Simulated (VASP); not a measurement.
# CaBeF2 (Fd-3m) in VASP: a series of runs

CaBeF2 is run at these levels: PBE; tasks: single point.

Program: VASP 6.6.1. These are calculated values, not measurements. Logs are shortened: lines on timing, memory, paths and dates and some standing lists are left out, and cuts for length are marked.

### 1 The cell of the first run

It takes space group Fd-3m (No. 227, cubic). Conventional cell: a = 6.609 Å, b = 6.609 Å, c = 6.609 Å, α = 90.00°, β = 90.00°, γ = 90.00°. Within 3.6 Å of Ca (site symmetry -43m) lie 12 F at 2.74 Å and 10 Be at 2.86 to 3.30 Å and 4 Ca at 2.86 Å. Be (site symmetry -43m) has 4 F at 1.43 Å within 1.9 Å. F (site symmetry -3m) has 2 Be at 1.43 Å within 1.9 Å.

The cell was generated, and may not be a known phase.

### 2 Single point, PBE

File INCAR:

```
PREC     = Accurate       # precision mode
ENCUT    = 520            # plane-wave cutoff, eV
EDIFF    = 1E-6           # SCF threshold, eV
ISMEAR   = 0              # smearing method
SIGMA    = 0.1            # smearing width, eV
LREAL    = F              # projectors in reciprocal space
LASPH    = T              # aspherical terms in the spheres
NELM     = 80             # most SCF steps
ALGO     = Normal         # electronic algorithm
ISIF     = 2              # what is computed and relaxed
LWAVE    = F              # write WAVECAR
LCHARG   = T              # write CHGCAR
GGA      = PE             # functional
LELF     = T              # ELF
LVHAR    = T            
NBANDS   = 36             # bands
```

File KPOINTS:

```
regular mesh
0
Gamma
  4 4 4
```

File POSCAR:

```
CaBeF2
1.0
    0.0000000000      3.3043509400      3.3043509400
    3.3043509400      0.0000000000      3.3043509400
    3.3043509400      3.3043509400      0.0000000000
Ca Be F
2 2 4
Direct
    0.0000000000      0.0000000000      0.0000000000
    0.2500000000      0.2500000000      0.2500000000
    0.5000000000      0.5000000000      0.5000000000
    0.7500000000      0.7500000000      0.7500000000
    0.1250000000      0.6250000000      0.6250000000
    0.6250000000      0.1250000000      0.6250000000
    0.6250000000      0.6250000000      0.1250000000
    0.6250000000      0.6250000000      0.6250000000
```

Potentials or basis: VASP PAW PBE potentials, release 64 (Ca_sv, Be, F).

The run is started by

```
$ cat potpaw_PBE.64/Ca_sv/POTCAR potpaw_PBE.64/Be/POTCAR potpaw_PBE.64/F/POTCAR > POTCAR
$ mpirun -np 1 vasp_std > vasp.out
```

OUTCAR:

```text
PREC = Accurate
   ENCUT = 520
   EDIFF = 1E-6
   ISMEAR = 0
   LREAL = F
   LASPH = T
   NELM = 80
   ISIF = 2
   GGA = PE

 ion  position               nearest neighbor table
   1  0.000  0.000  0.000-   2 2.86   2 2.86   2 2.86   2 2.86
   2  0.250  0.250  0.250-   1 2.86   1 2.86   1 2.86   1 2.86
   3  0.500  0.500  0.500-   8 1.43   6 1.43   7 1.43   5 1.43
   4  0.750  0.750  0.750-   8 1.43   6 1.43   7 1.43   5 1.43
   5  0.125  0.625  0.625-   3 1.43   4 1.43
   6  0.625  0.125  0.625-   3 1.43   4 1.43
   7  0.625  0.625  0.125-   3 1.43   4 1.43
   8  0.625  0.625  0.625-   3 1.43   4 1.43

  LATTYP: Found a face centered cubic cell.
 ALAT       =     6.6087018800

  Lattice vectors:

 A1 = (   0.0000000000,   3.3043509400,   3.3043509400)
 A2 = (   3.3043509400,   0.0000000000,   3.3043509400)
 A3 = (   3.3043509400,   3.3043509400,   0.0000000000)

Analysis of symmetry for initial positions (statically):
=====================================================================
 Subroutine PRICEL returns:
 Original cell was already a primitive cell.

 Routine SETGRP: Setting up the symmetry group for a
 face centered cubic supercell.

 Subroutine GETGRP returns: Found 48 space group operations
 (whereof 24 operations were pure point group operations)
 out of a pool of 48 trial point group operations.

The static configuration has the point symmetry T_d .
 The point group associated with its full space group is O_h .

Analysis of symmetry for dynamics (positions and initial velocities):
=====================================================================
 Subroutine PRICEL returns:
 Original cell was already a primitive cell.

 Routine SETGRP: Setting up the symmetry group for a
 face centered cubic supercell.

 Subroutine GETGRP returns: Found 48 space group operations
 (whereof 24 operations were pure point group operations)
 out of a pool of 48 trial point group operations.

The dynamic configuration has the point symmetry T_d .
 The point group associated with its full space group is O_h .

 Subroutine INISYM returns: Found 48 space group operations
 (whereof 24 operations are pure point group operations),
 and found     1 'primitive' translations

----------------------------------------------------------------------------------------

                                     Primitive cell

  volume of cell :      72.1587

  direct lattice vectors                    reciprocal lattice vectors
     0.000000000  3.304350940  3.304350940    -0.151315647  0.151315647  0.151315647
     3.304350940  0.000000000  3.304350940     0.151315647 -0.151315647  0.151315647
     3.304350940  3.304350940  0.000000000     0.151315647  0.151315647 -0.151315647

  length of vectors
     4.673057914  4.673057914  4.673057914     0.262086388  0.262086388  0.262086388

  position of ions in fractional coordinates (direct lattice)
     0.000000000  0.000000000  0.000000000
     0.250000000  0.250000000  0.250000000
     0.500000000  0.500000000  0.500000000
     0.750000000  0.750000000  0.750000000
     0.125000000  0.625000000  0.625000000
     0.625000000  0.125000000  0.625000000
     0.625000000  0.625000000  0.125000000
     0.625000000  0.625000000  0.625000000

  ion indices of the primitive-cell ions
   primitive index   ion index
                 1           1
                 2           2
                 3           3
                 4           4
                 5           5
                 6           6
                 7           7
                 8           8

----------------------------------------------------------------------------------------

 KPOINTS: regular mesh

Automatic generation of k-mesh.
 Grid dimensions read from file:
 generate k-points for:    4    4    4

 Generating k-lattice:

  Cartesian coordinates                     Fractional coordinates (reciprocal lattice)
    -0.037828912  0.037828912  0.037828912     0.250000000  0.000000000  0.000000000
     0.037828912 -0.037828912  0.037828912     0.000000000  0.250000000  0.000000000
     0.037828912  0.037828912 -0.037828912     0.000000000  0.000000000  0.250000000

  Length of vectors
     0.065521597  0.065521597  0.065521597

  Shift w.r.t. Gamma in fractional coordinates (k-lattice)
     0.000000000  0.000000000  0.000000000

 Subroutine IBZKPT returns following result:
 ===========================================

 Found      8 irreducible k-points:

 Following reciprocal coordinates:
            Coordinates               Weight
  0.000000  0.000000  0.000000      1.000000
  0.250000  0.000000  0.000000      8.000000
  0.500000  0.000000  0.000000      4.000000
  0.250000  0.250000  0.000000      6.000000
  0.500000  0.250000  0.000000     24.000000
 -0.250000  0.250000  0.000000     12.000000
  0.500000  0.500000  0.000000      3.000000
 -0.250000  0.500000  0.250000      6.000000
   k-points           NKPTS =      8   k-points in BZ     NKDIM =      8   number of bands    NBANDS=     36
   number of dos      NEDOS =    301   number of ions     NIONS =      8
   total plane-waves  NPLWV =  46656
   dimension x,y,z NGX =    36 NGY =   36 NGZ =   36
   dimension x,y,z NGXF=    72 NGYF=   72 NGZF=   72
   ions per type =               2   2   4
   NGX,Y,Z   is equivalent  to a cutoff of  12.81, 12.81, 12.81 a.u.
   NGXF,Y,Z  is equivalent  to a cutoff of  25.61, 25.61, 25.61 a.u.
 SYSTEM =  unknown system
   PREC   = accura    normal or accurate (medium, high low for compatibility)
   ISTART =      0    job   : 0-new  1-cont  2-samecut
   ICHARG =      2    charge: 1-file 2-atom 10-const
   ISPIN  =      1    spin polarized calculation?
   LNONCOLLINEAR =      F non collinear calculations
   LSORBIT =      F    spin-orbit coupling
   LASPH  =      T    aspherical Exc in radial PAW
   ENCUT  =  520.0 eV  38.22 Ry    6.18 a.u.   8.69  8.69  8.69*2*pi/ulx,y,z
   NELM   =     80;   NELMIN=  2; NELMDL= -5     # of ELM steps
   EDIFF  = 0.1E-05   stopping-criterion for ELM
   LREAL  =      F    real-space projection
[... 7 lines left out ...]
   TEBEG  =    0.0;   TEEND  =   0.0 temperature during run
   PSTRESS=    0.0 pullay stress
   NELECT =      52.0000    total number of electrons
   NUPDOWN=      -1.0000    fix difference up-down
   EMIN   =  10.00;   EMAX   =-10.00  energy-range for DOS
   EFERMI =   0.00;   METHOD = LEGACY
   ISMEAR =     0;   SIGMA  =   0.10  broadening in eV -4-tet -1-fermi 0-gaus
   EFERMI_NEDOS =   21; number of points for ismear=-14 and -15
   IALGO  =     38    algorithm
   IMIX   =      4    mixing-type and parameters
     AMIX     =   0.40;   BMIX     =  1.00
     AMIX_MAG =   1.60;   BMIX_MAG =  1.00
  volume/ion in A,a.u.               =       9.02        60.87
  Fermi-wavevector in a.u.,A,eV,Ry     =   1.467731  2.773609 29.310134  2.154234
  Thomas-Fermi vector in A             =   2.583314
   LORBIT       =      0    0 simple, 1 ext, 2 COOP (PROOUT), +10 PAW based schemes
   GGA     = PE    functional components
   LHFCALC =     F    Hartree Fock is set to
   AEXX    =    0.0000 exact exchange contribution
   IVDW    =     0    specifies the selected vdW correction
   LEPSILON=     F    determine dielectric tensor
   LRPA    =     F    only Hartree local field effects (RPA)
 non-spin polarized calculation
 Gauss-broadening in eV      SIGMA  =   0.10
  energy-cutoff  :      520.00
  volume of cell :       72.16
 maximum number of plane-waves:      1964
 NGX is ok and might be reduce to    36

 number of electron      51.9999990 magnetization

 Free energy of the ion-electron system (eV)
  ---------------------------------------------------
  ext. energy  EPLUGINS =         0.00000000
  ---------------------------------------------------
  free energy    TOTEN  =       -23.44601163 eV

  energy without entropy =      -23.40546081  energy(sigma->0) =      -23.42573622

 E-fermi :  10.5350     XC(G=0): -11.5232

 val. band max:       10.5265537495   @ k =   0.5000   0.2500   0.0000
 cond. band min:      10.5355774469   @ k =  -0.2500   0.2500   0.0000
 fundamental gap:      0.0090236973
 Fermi energy:        10.5350052761

 k-point     1 :       0.0000    0.0000    0.0000
  band No.  band energies     occupation
      1     -31.5287      2.00000
      2     -31.1175      2.00000
      3     -22.3449      2.00000
      4     -21.0907      2.00000
      5     -21.0907      2.00000
      6     -21.0907      2.00000
[... 28 lines left out ...]
     35      14.6391      0.00000
     36      14.6414      0.00000

 k-point     2 :       0.2500    0.0000    0.0000
  band No.  band energies     occupation
      1     -31.4834      2.00000
      2     -31.1599      2.00000
      3     -22.2510      2.00000
      4     -21.2526      2.00000
      5     -21.0980      2.00000
      6     -21.0980      2.00000
[... 28 lines left out ...]
     35      14.6197      0.00000
     36      15.1292      0.00000

 k-point     3 :       0.5000    0.0000    0.0000
  band No.  band energies     occupation
      1     -31.4212      2.00000
      2     -31.2191      2.00000
      3     -22.1186      2.00000
      4     -21.4517      2.00000
      5     -21.1048      2.00000
      6     -21.1048      2.00000
[... 28 lines left out ...]
     35      14.0569      0.00000
     36      15.3276      0.00000

 k-point     4 :       0.2500    0.2500    0.0000
  band No.  band energies     occupation
      1     -31.4658      2.00000
      2     -31.1765      2.00000
      3     -22.2051      2.00000
      4     -21.3035      2.00000
      5     -21.1110      2.00000
      6     -21.1110      2.00000
[... 28 lines left out ...]
     35      14.2918      0.00000
     36      15.3328      0.00000

 k-point     5 :       0.5000    0.2500    0.0000
  band No.  band energies     occupation
      1     -31.3913      2.00000
      2     -31.2479      2.00000
      3     -22.0227      2.00000
      4     -21.5585      2.00000
      5     -21.1178      2.00000
      6     -21.1144      2.00000
[... 28 lines left out ...]
     35      14.5680      0.00000
     36      15.1289      0.00000

 k-point     6 :      -0.2500    0.2500    0.0000
  band No.  band energies     occupation
      1     -31.4218      2.00000
      2     -31.2184      2.00000
      3     -22.1057      2.00000
      4     -21.4610      2.00000
      5     -21.1117      2.00000
      6     -21.1051      2.00000
[... 28 lines left out ...]
     35      14.7823      0.00000
     36      15.2659      0.00000

 k-point     7 :       0.5000    0.5000    0.0000
  band No.  band energies     occupation
      1     -31.3191      2.00000
      2     -31.3191      2.00000
      3     -21.7927      2.00000
      4     -21.7927      2.00000
      5     -21.1311      2.00000
      6     -21.1311      2.00000
[... 28 lines left out ...]
     35      15.0465      0.00000
     36      15.1307      0.00000

 k-point     8 :      -0.2500    0.5000    0.2500
  band No.  band energies     occupation
      1     -31.3191      2.00000
      2     -31.3191      2.00000
      3     -21.8019      2.00000
      4     -21.8019      2.00000
      5     -21.1193      2.00000
      6     -21.1193      2.00000
[... 28 lines left out ...]
     35      14.6236      0.00000
     36      14.6236      0.00000

------------------------ aborting loop because EDIFF is reached ----------------------------------------

  FORCE on cell =-STRESS in cart. coord.  units (eV):
  Direction    XX          YY          ZZ          XY          YZ          ZX
  --------------------------------------------------------------------------------------
  -------------------------------------------------------------------------------------
  Total       33.7573804     33.7573804     33.7573804      0.0000000     -0.0000000      0.0000000
  in kB      749.5331201    749.5331201    749.5331201      0.0000000     -0.0000000      0.0000000
  external PRESSURE =     749.5331201 kB  Pullay stress =       0.0000000 kB

 VOLUME and BASIS-vectors are now :
 -----------------------------------------------------------------------------
  energy-cutoff  :      520.00
  volume of cell :       72.16
      direct lattice vectors                 reciprocal lattice vectors
     0.000000000  3.304350940  3.304350940    -0.151315647  0.151315647  0.151315647
     3.304350940  0.000000000  3.304350940     0.151315647 -0.151315647  0.151315647
     3.304350940  3.304350940  0.000000000     0.151315647  0.151315647 -0.151315647

 POSITION                                       TOTAL-FORCE (eV/Angst)
 -----------------------------------------------------------------------------------
      0.00000      0.00000      0.00000        -0.000000      0.000000      0.000000
      1.65218      1.65218      1.65218        -0.000000      0.000000      0.000000
      3.30435      3.30435      3.30435         0.000000     -0.000000      0.000000
      4.95653      4.95653      4.95653        -0.000000      0.000000     -0.000000
      4.13044      2.47826      2.47826        -0.000000      0.000000      0.000000
      2.47826      4.13044      2.47826        -0.000000      0.000000      0.000000
      2.47826      2.47826      4.13044        -0.000000      0.000000      0.000000
      4.13044      4.13044      4.13044        -0.000000      0.000000      0.000000
 -----------------------------------------------------------------------------------
    total drift:                                0.000000      0.000000      0.000000

  FREE ENERGIE OF THE ION-ELECTRON SYSTEM (eV)
  ---------------------------------------------------
  free  energy   TOTEN  =       -23.4460116262 eV

  energy  without entropy=      -23.4054608053  energy(sigma->0) =      -23.42573622
```

Run time: 12 s. Hardware: 1 thread of Intel Xeon 6975P-C (Granite Rapids), shared host; peak memory 0.2 GiB.

What came out:

```
Free energy            : -23.4460 eV
Pressure               : 75.0 GPa
Band gap on the k mesh : zero (bands 26 and 27 overlap by 0.18 eV)
```

Caveat: the k points lie up to 0.41 Å⁻¹ apart.

### 3 Single point, PBE

This run uses another cell than the first one, of 16.26 Å³/atom.

File INCAR:

```
SYSTEM = CaBeF2
  PREC = Accurate
  ENCUT = 520
  EDIFF = 1E-7
  ISMEAR = 0
  SIGMA = 0.1
  LREAL = .FALSE.
  LASPH = .TRUE.
  NELM = 80
  ALGO = Normal
  ISIF = 2
  LWAVE = .FALSE.
  LCHARG = .TRUE.
  GGA = PE
  LELF = .TRUE.
  LVHAR = .TRUE.
  NBANDS = 36
```

File KPOINTS:

```
regular mesh
0
G
  4 4 4
  0 0 0
```

POSCAR, as its differences from that of step 2:

```diff
@@ -2,5 +2,5 @@
 1.0
-    0.0000000000      3.3043509400      3.3043509400
-    3.3043509400      0.0000000000      3.3043509400
-    3.3043509400      3.3043509400      0.0000000000
+    0.0000000000      4.0214329687      4.0214329687
+    4.0214329687      0.0000000000      4.0214329687
+    4.0214329687      4.0214329687      0.0000000000
 Ca Be F
```

Potentials or basis: VASP PAW PBE potentials, release 64 (Ca_sv, Be, F).

The run is started by

```
$ cat potpaw_PBE.64/Ca_sv/POTCAR potpaw_PBE.64/Be/POTCAR potpaw_PBE.64/F/POTCAR > POTCAR
$ mpirun -np 1 vasp_std > vasp.out
```

It took 28 s on 1 thread of Intel Xeon 6975P-C (Granite Rapids), shared host; peak memory 0.26 GiB.

It converged, with:

| Property | Result |
| --- | --- |
| Free energy | -32.4279 eV |
| Pressure | 0.0 GPa |
| Band gap on the k mesh | zero (bands 26 and 27 overlap by 0.35 eV) |

Levels at points of the mesh, in eV from the Fermi level:
```tsv
k point	band 23	band 24	band 25	band 26	band 27	band 28	band 29	band 30
(0.00, 0.00, 0.00)	-7.69	-7.69	-3.41	0.31	0.31	0.31	1.10	1.10
(0.50, 0.00, 0.00)	-8.03	-7.69	-1.46	-0.92	0.12	0.69	0.69	0.72
(0.50, 0.50, 0.00)	-7.90	-7.90	-0.75	-0.75	0.08	0.08	0.67	0.67
```

The gap in the log of VASP goes by the Fermi energy; the results here count the filled bands.